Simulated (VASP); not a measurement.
# ZnF2 (P4_2/mnm) in VASP: a series of runs

The runs below take ZnF2 through vibrations by perturbation theory, with LDA.

All numbers are computed with VASP 6.6.1; they aren't measurements. Logs are shortened: lines on timing, memory, paths and dates and some standing lists are left out, and cuts for length are marked.

## Step 1: The cell of the first run

The structure is tetragonal, space group P4_2/mnm (No. 136). The conventional cell has a = 4.661 Å, b = 4.661 Å, c = 3.108 Å, α = 90.00°, β = 90.00°, γ = 90.00°. Within 2.7 Å of Zn (site symmetry mmm) lie 6 F at 2.00 to 2.02 Å. Within 2.7 Å of F (site symmetry m2m) lie 3 Zn at 2.00 to 2.02 Å and 1 F at 2.59 Å.

## Step 2: Vibrations by perturbation theory, LDA (11.26 Å³/atom)

The input, INCAR:

```
  PREC = Accurate
  ENCUT = 600
  EDIFF = 1E-8
  ISMEAR = 0
  SIGMA = 0.01
  LREAL = False
  LASPH = True
  NELM = 120
  ALGO = Normal
  ISIF = 2
  LWAVE = False
  LCHARG = False
  IBRION = 8
  NSW = 1
  GGA_COMPAT = False
```

The input, KPOINTS:

```
regular mesh
0
Gamma
  4 4 6
```

The input, POSCAR:

```
ZnF2
1.0
    4.6613369933      0.0000000000      0.0000000000
    0.0000000000      4.6613369933      0.0000000000
    0.0000000000      0.0000000000      3.1084304206
Zn F
2 4
Direct
    0.0000000000      0.0000000000      0.0000000000
    0.5000000000      0.5000000000      0.5000000000
    0.3038917579      0.3038917579      0.0000000000
    0.1961082421      0.8038917579      0.5000000000
    0.6961082421      0.6961082421      0.0000000000
    0.8038917579      0.1961082421      0.5000000000
```

Potentials or basis: VASP PAW LDA potentials, release 64 (Zn, F).

Run with:

```
$ cat potpaw_LDA.64/Zn/POTCAR potpaw_LDA.64/F/POTCAR > POTCAR
$ mpirun -np 1 vasp_std > vasp.out
```

OUTCAR:

```text
PREC = Accurate
   ENCUT = 600
   EDIFF = 1E-8
   ISMEAR = 0
   LREAL = False
   LASPH = True
   NELM = 120
   ISIF = 2
   IBRION = 8
   NSW = 1

 ion  position               nearest neighbor table
   1  0.000  0.000  0.000-   3 2.00   5 2.00   4 2.02   6 2.02   4 2.02   6 2.02
   2  0.500  0.500  0.500-   4 2.00   6 2.00   5 2.02   3 2.02   3 2.02   5 2.02
   3  0.304  0.304  0.000-   1 2.00   2 2.02   2 2.02
   4  0.196  0.804  0.500-   2 2.00   1 2.02   1 2.02
   5  0.696  0.696  0.000-   1 2.00   2 2.02   2 2.02
   6  0.804  0.196  0.500-   2 2.00   1 2.02   1 2.02

  LATTYP: Found a simple tetragonal cell.
 ALAT       =     4.6613369933
 C/A-ratio  =     0.6668538286

  Lattice vectors:

 A1 = (   4.6613369933,   0.0000000000,   0.0000000000)
 A2 = (   0.0000000000,   4.6613369933,   0.0000000000)
 A3 = (   0.0000000000,   0.0000000000,   3.1084304206)

Analysis of symmetry for initial positions (statically):
[... 1070 lines left out ...]
          X           Y           Z          XY          YZ          ZX
  --------------------------------------------------------------------------------
  x     1.02451     0.61252     2.14922     1.13464     0.00000     0.00000
  y    -0.61252    -1.02451    -2.14922    -1.13517     0.00000     0.00000
  z     0.00000     0.00000     0.00000     0.00000    -1.68556     2.02370

 SECOND DERIVATIVES (NOT SYMMETRIZED)
 ------------------------------------
               1X          1Y          1Z          2X          2Y          2Z          3X          3Y          3Z          4X          4Y          4Z          5X          5Y          5Z          6X          6Y          6Z
  1X   -10.506262   -0.488631    0.000000    4.071542   -0.003476    0.000000    1.423187    1.839254    0.000000    1.794173   -1.593201    0.000000    1.423187    1.839254    0.000000    1.794173   -1.593201    0.000000
  1Y    -0.488631  -10.506262    0.000000   -0.003476    4.071542    0.000000    1.839254    1.423187    0.000000   -1.593201    1.794173    0.000000    1.839254    1.423187    0.000000   -1.593201    1.794173    0.000000
  1Z     0.000000    0.000000   -8.645519    0.000000    0.000000    0.115720    0.000000    0.000000   -0.043108    0.000000    0.000000    4.308008    0.000000    0.000000   -0.043108    0.000000    0.000000    4.308008
  2X     4.071542    0.003476    0.000000  -10.506262    0.488631    0.000000    1.794173    1.593201    0.000000    1.423187   -1.839254    0.000000    1.794173    1.593201    0.000000    1.423187   -1.839254    0.000000
  2Y     0.003476    4.071542    0.000000    0.488631  -10.506262    0.000000    1.593201    1.794173    0.000000   -1.839254    1.423187    0.000000    1.593201    1.794173    0.000000   -1.839254    1.423187    0.000000
  2Z     0.000000    0.000000    0.115720    0.000000    0.000000   -8.645519    0.000000    0.000000    4.308008    0.000000    0.000000   -0.043108    0.000000    0.000000    4.308008    0.000000    0.000000   -0.043108
  3X     1.428711    1.845316    0.000000    1.767121    1.608504    0.000000   -6.715127   -4.609963    0.000000   -0.588799    0.813796    0.000000    1.195065    1.174089    0.000000    2.913029   -0.831743    0.000000
  3Y     1.845316    1.428711    0.000000    1.608504    1.767121    0.000000   -4.609963   -6.715127    0.000000   -0.831743    2.913029    0.000000    1.174089    1.195065    0.000000    0.813796   -0.588799    0.000000
  3Z     0.000000    0.000000   -0.059474    0.000000    0.000000    4.304264    0.000000    0.000000   -5.263845    0.000000    0.000000    0.939736    0.000000    0.000000   -0.860416    0.000000    0.000000    0.939736
  4X     1.767121   -1.608504    0.000000    1.428711   -1.845316    0.000000   -0.588799   -0.813796    0.000000   -6.715127    4.609963    0.000000    2.913029    0.831743    0.000000    1.195065   -1.174089    0.000000
  4Y    -1.608504    1.767121    0.000000   -1.845316    1.428711    0.000000    0.831743    2.913029    0.000000    4.609963   -6.715127    0.000000   -0.813796   -0.588799    0.000000   -1.174089    1.195065    0.000000
  4Z     0.000000    0.000000    4.304264    0.000000    0.000000   -0.059474    0.000000    0.000000    0.939736    0.000000    0.000000   -5.263845    0.000000    0.000000    0.939736    0.000000    0.000000   -0.860416
  5X     1.428711    1.845316    0.000000    1.767121    1.608504    0.000000    1.195065    1.174089    0.000000    2.913029   -0.831743    0.000000   -6.715127   -4.609963    0.000000   -0.588799    0.813796    0.000000
  5Y     1.845316    1.428711    0.000000    1.608504    1.767121    0.000000    1.174089    1.195065    0.000000    0.813796   -0.588799    0.000000   -4.609963   -6.715127    0.000000   -0.831743    2.913029    0.000000
  5Z     0.000000    0.000000   -0.059474    0.000000    0.000000    4.304264    0.000000    0.000000   -0.860416    0.000000    0.000000    0.939736    0.000000    0.000000   -5.263845    0.000000    0.000000    0.939736
  6X     1.767121   -1.608504    0.000000    1.428711   -1.845316    0.000000    2.913029    0.831743    0.000000    1.195065   -1.174089    0.000000   -0.588799   -0.813796    0.000000   -6.715127    4.609963    0.000000
  6Y    -1.608504    1.767121    0.000000   -1.845316    1.428711    0.000000   -0.813796   -0.588799    0.000000   -1.174089    1.195065    0.000000    0.831743    2.913029    0.000000    4.609963   -6.715127    0.000000
  6Z     0.000000    0.000000    4.304264    0.000000    0.000000   -0.059474    0.000000    0.000000    0.939736    0.000000    0.000000   -0.860416    0.000000    0.000000    0.939736    0.000000    0.000000   -5.263845

 Eigenvectors and eigenvalues of the dynamical matrix
 ----------------------------------------------------

   1 f  =   15.568824 THz    97.821806 2PiTHz  519.320067 cm-1    64.387453 meV
             X         Y         Z           dx          dy          dz
      0.000000  0.000000  0.000000     0.000000    0.000000    0.000000
      2.330668  2.330668  1.554215     0.000000    0.000000   -0.000000
      1.416542  1.416542  0.000000     0.353553    0.353553   -0.000000
      0.914127  3.747210  1.554215     0.353553   -0.353553    0.000000
      3.244795  3.244795  0.000000    -0.353553   -0.353553   -0.000000
      3.747210  0.914127  1.554215    -0.353553    0.353553    0.000000
[... 145 lines left out ...]
  18 f/i=    0.013902 THz     0.087350 2PiTHz    0.463728 cm-1     0.057495 meV
             X         Y         Z           dx          dy          dz
      0.000000  0.000000  0.000000     0.046229   -0.559551    0.000000
      2.330668  2.330668  1.554215     0.046005   -0.559532    0.000000
      1.416542  1.416542  0.000000     0.025271   -0.302960    0.000000
      0.914127  3.747210  1.554215     0.024665   -0.302910    0.000000
      3.244795  3.244795  0.000000     0.025271   -0.302960    0.000000
      3.747210  0.914127  1.554215     0.024665   -0.302910    0.000000

--------------------------------------------------------------------------------------------------------

 ELASTIC MODULI CONTR FROM IONIC RELAXATION (kBar)
 Direction    XX          YY          ZZ          XY          YZ          ZX
 --------------------------------------------------------------------------------
 XX         -44.7185     14.9664    -39.0607      0.0000      0.0000     -0.0000
 YY          14.9664    -44.7185    -39.0607     -0.0000      0.0000      0.0000
 ZZ         -39.0607    -39.0607   -102.5637     -0.0000      0.0000      0.0000
 XY           0.0000     -0.0000     -0.0000    -12.9729     -0.0000     -0.0000
 YZ           0.0000      0.0000      0.0000     -0.0000    -61.2215      0.0000
 ZX          -0.0000      0.0000      0.0000     -0.0000      0.0000    -88.2493
 --------------------------------------------------------------------------------
```

OSZICAR:

```text
N       E                     dE             d eps       ncg     rms          rms(c)
DAV:   1     0.625906715498E+03    0.62591E+03   -0.30215E+04  1512   0.254E+03
DAV:   2     0.390072449740E+02   -0.58690E+03   -0.56180E+03  1674   0.577E+02
DAV:   3    -0.279808371890E+02   -0.66988E+02   -0.66621E+02  1712   0.202E+02
DAV:   4    -0.295090823142E+02   -0.15282E+01   -0.15263E+01  1656   0.326E+01
[... 73 lines left out ...]
RMM:  10    -0.518955060890E+00   -0.12204E-06    0.81166E-10  3551   0.233E-05    0.691E-06
RMM:  11    -0.518955195376E+00   -0.13449E-06    0.66387E-10  3399   0.165E-05    0.206E-06
RMM:  12    -0.518955180231E+00    0.15146E-07    0.75405E-10  3059   0.707E-06    0.519E-07
RMM:  13    -0.518955173861E+00    0.63702E-08    0.10683E-09  2481   0.505E-06    0.860E-08
 Linear response finished
```

Wall time 3.8 min (1 thread of Intel Xeon 6975P-C (Granite Rapids), shared host); peak memory 0.45 GiB.

What came out:

```
Highest phonon frequency at Γ, LO-TO splitting left out : 519 cm⁻¹
```

Phonon frequencies in cm⁻¹ (negative: imaginary):
```
              q point                                                       frequencies
(0.000, 0.000, 0.000)  0 0 0 62 118 163 163 239 248 248 251 251 310 350 370 397 397 519
```

Caveat: the cell stands under pressure or tension, which shifts response properties.

## Step 3: Vibrations by perturbation theory, LDA (10.82 Å³/atom)

This run uses another cell than the first one, of 10.82 Å³/atom.

The input, INCAR:

```
SYSTEM = ZnF2
PREC = Accurate ; ENCUT = 600
EDIFF = 1E-8 ; ISMEAR = 0
SIGMA = 0.01 ; LREAL = .False.
LASPH = .True. ; NELM = 120
ALGO = Normal ; ISIF = 2
LWAVE = .False. ; LCHARG = .False.
NBANDS = 35 ; IBRION = 8
NSW = 1 ; GGA_COMPAT = .False.
```

The input, KPOINTS:

```
regular mesh
0
Gamma
  4 4 6
  0 0 0
```

The input, POSCAR:

```
ZnF2
1.0
    4.5995901601      0.0000000000      0.0000000000
    0.0000000000      4.5995901601      0.0000000000
    0.0000000000      0.0000000000      3.0672543084
Zn F
2 4
Direct
    0.0000000000      0.0000000000      0.0000000000
    0.5000000000      0.5000000000      0.5000000000
    0.3027334674      0.3027334674      0.0000000000
    0.1972665326      0.8027334674      0.5000000000
    0.6972665326      0.6972665326      0.0000000000
    0.8027334674      0.1972665326      0.5000000000
```

Potentials or basis: VASP PAW LDA potentials, release 64 (Zn, F).

Run with:

```
$ cat potpaw_LDA.64/Zn/POTCAR potpaw_LDA.64/F/POTCAR > POTCAR
$ mpirun -np 1 vasp_std > vasp.out
```

OUTCAR:

```text
SYSTEM = ZnF2
   PREC = Accurate
   ENCUT = 600
   EDIFF = 1E-8
   ISMEAR = 0
   LREAL = .False.
   LASPH = .True.
   NELM = 120
   ISIF = 2
   IBRION = 8
   NSW = 1

 ion  position               nearest neighbor table
   1  0.000  0.000  0.000-   3 1.97   5 1.97   4 2.00   6 2.00   4 2.00   6 2.00
   2  0.500  0.500  0.500-   4 1.97   6 1.97   5 2.00   3 2.00   3 2.00   5 2.00
   3  0.303  0.303  0.000-   1 1.97   2 2.00   2 2.00
   4  0.197  0.803  0.500-   2 1.97   1 2.00   1 2.00
   5  0.697  0.697  0.000-   1 1.97   2 2.00   2 2.00
   6  0.803  0.197  0.500-   2 1.97   1 2.00   1 2.00

  LATTYP: Found a simple tetragonal cell.
 ALAT       =     4.5995901601
 C/A-ratio  =     0.6668538286

  Lattice vectors:

 A1 = (   4.5995901601,   0.0000000000,   0.0000000000)
 A2 = (   0.0000000000,   4.5995901601,   0.0000000000)
 A3 = (   0.0000000000,   0.0000000000,   3.0672543084)

Analysis of symmetry for initial positions (statically):
=====================================================================
[... 1178 lines left out ...]
  2Y     0.006394    4.173511    0.000000    1.246352  -12.133507    0.000000    1.987468    1.942048    0.000000   -2.613841    2.037949    0.000000    1.987468    1.942048    0.000000   -2.613841    2.037949    0.000000
  2Z     0.000000    0.000000    0.147043    0.000000    0.000000  -10.093383    0.000000    0.000000    5.177191    0.000000    0.000000   -0.204020    0.000000    0.000000    5.177191    0.000000    0.000000   -0.204020
  3X     2.051740    2.627990    0.000000    1.929869    2.010579    0.000000   -7.746283   -5.823524    0.000000   -0.652706    0.893127    0.000000    1.220118    1.192992    0.000000    3.197262   -0.901164    0.000000
  3Y     2.627990    2.051740    0.000000    2.010579    1.929869    0.000000   -5.823524   -7.746283    0.000000   -0.901164    3.197262    0.000000    1.192992    1.220118    0.000000    0.893127   -0.652706    0.000000
  3Z     0.000000    0.000000   -0.209664    0.000000    0.000000    5.179883    0.000000    0.000000   -6.174813    0.000000    0.000000    1.033544    0.000000    0.000000   -0.862495    0.000000    0.000000    1.033544
  4X     1.929869   -2.010579    0.000000    2.051740   -2.627990    0.000000   -0.652706   -0.893127    0.000000   -7.746283    5.823524    0.000000    3.197262    0.901164    0.000000    1.220118   -1.192992    0.000000
  4Y    -2.010579    1.929869    0.000000   -2.627990    2.051740    0.000000    0.901164    3.197262    0.000000    5.823524   -7.746283    0.000000   -0.893127   -0.652706    0.000000   -1.192992    1.220118    0.000000
  4Z     0.000000    0.000000    5.179883    0.000000    0.000000   -0.209664    0.000000    0.000000    1.033544    0.000000    0.000000   -6.174813    0.000000    0.000000    1.033544    0.000000    0.000000   -0.862495
  5X     2.051740    2.627990    0.000000    1.929869    2.010579    0.000000    1.220118    1.192992    0.000000    3.197262   -0.901164    0.000000   -7.746283   -5.823524    0.000000   -0.652706    0.893127    0.000000
  5Y     2.627990    2.051740    0.000000    2.010579    1.929869    0.000000    1.192992    1.220118    0.000000    0.893127   -0.652706    0.000000   -5.823524   -7.746283    0.000000   -0.901164    3.197262    0.000000
  5Z     0.000000    0.000000   -0.209664    0.000000    0.000000    5.179883    0.000000    0.000000   -0.862495    0.000000    0.000000    1.033544    0.000000    0.000000   -6.174813    0.000000    0.000000    1.033544
  6X     1.929869   -2.010579    0.000000    2.051740   -2.627990    0.000000    3.197262    0.901164    0.000000    1.220118   -1.192992    0.000000   -0.652706   -0.893127    0.000000   -7.746283    5.823524    0.000000
  6Y    -2.010579    1.929869    0.000000   -2.627990    2.051740    0.000000   -0.893127   -0.652706    0.000000   -1.192992    1.220118    0.000000    0.901164    3.197262    0.000000    5.823524   -7.746283    0.000000
  6Z     0.000000    0.000000    5.179883    0.000000    0.000000   -0.209664    0.000000    0.000000    1.033544    0.000000    0.000000   -0.862495    0.000000    0.000000    1.033544    0.000000    0.000000   -6.174813

 Eigenvectors and eigenvalues of the dynamical matrix
 ----------------------------------------------------

   1 f  =   16.680025 THz   104.803686 2PiTHz  556.385734 cm-1    68.983008 meV
             X         Y         Z           dx          dy          dz
      0.000000  0.000000  0.000000     0.000000    0.000000    0.000000
      2.299795  2.299795  1.533627     0.000000    0.000000   -0.000000
      1.392450  1.392450  0.000000     0.353553    0.353553   -0.000000
      0.907345  3.692245  1.533627     0.353553   -0.353553    0.000000
      3.207140  3.207140  0.000000    -0.353553   -0.353553    0.000000
      3.692245  0.907345  1.533627    -0.353553    0.353553    0.000000
[... 145 lines left out ...]
  18 f/i=    1.166605 THz     7.329993 2PiTHz   38.913742 cm-1     4.824687 meV
             X         Y         Z           dx          dy          dz
      0.000000  0.000000  0.000000     0.000000   -0.000000    0.000000
      2.299795  2.299795  1.533627     0.000000   -0.000000    0.000000
      1.392450  1.392450  0.000000    -0.353553    0.353553    0.000000
      0.907345  3.692245  1.533627     0.353553    0.353553    0.000000
      3.207140  3.207140  0.000000     0.353553   -0.353553    0.000000
      3.692245  0.907345  1.533627    -0.353553   -0.353553    0.000000

--------------------------------------------------------------------------------------------------------

 ELASTIC MODULI CONTR FROM IONIC RELAXATION (kBar)
 Direction    XX          YY          ZZ          XY          YZ          ZX
 --------------------------------------------------------------------------------
 XX          -0.9946     -0.9946    -13.2924     -0.0000     -0.0000     -0.0000
 YY          -0.9946     -0.9946    -13.2924      0.0000      0.0000      0.0000
 ZZ         -13.2924    -13.2924   -177.6401     -0.0000      0.0000     -0.0000
 XY          -0.0000      0.0000     -0.0000    -27.5379      0.0000     -0.0000
 YZ          -0.0000      0.0000      0.0000      0.0000   -134.1825      0.0000
 ZX          -0.0000      0.0000     -0.0000     -0.0000      0.0000   -169.0751
 --------------------------------------------------------------------------------
```

It took 5.5 min on 1 thread of Intel Xeon Platinum 8488C (Sapphire Rapids), shared host; peak memory 0.49 GiB.

What came out:

```yaml
Highest_phonon_frequency_at_Γ_LO-TO_splitting_left_out: 556 cm⁻¹
Most_unstable_mode: 39i cm⁻¹
```

Phonon frequencies in cm⁻¹ (negative: imaginary):
```
              q point                                                        frequencies
(0.000, 0.000, 0.000)  -39 0 0 0 115 153 153 239 261 261 276 276 335 385 400 443 443 556
```

Caveat: the cell stands under pressure or tension, which shifts response properties; some modes are imaginary.
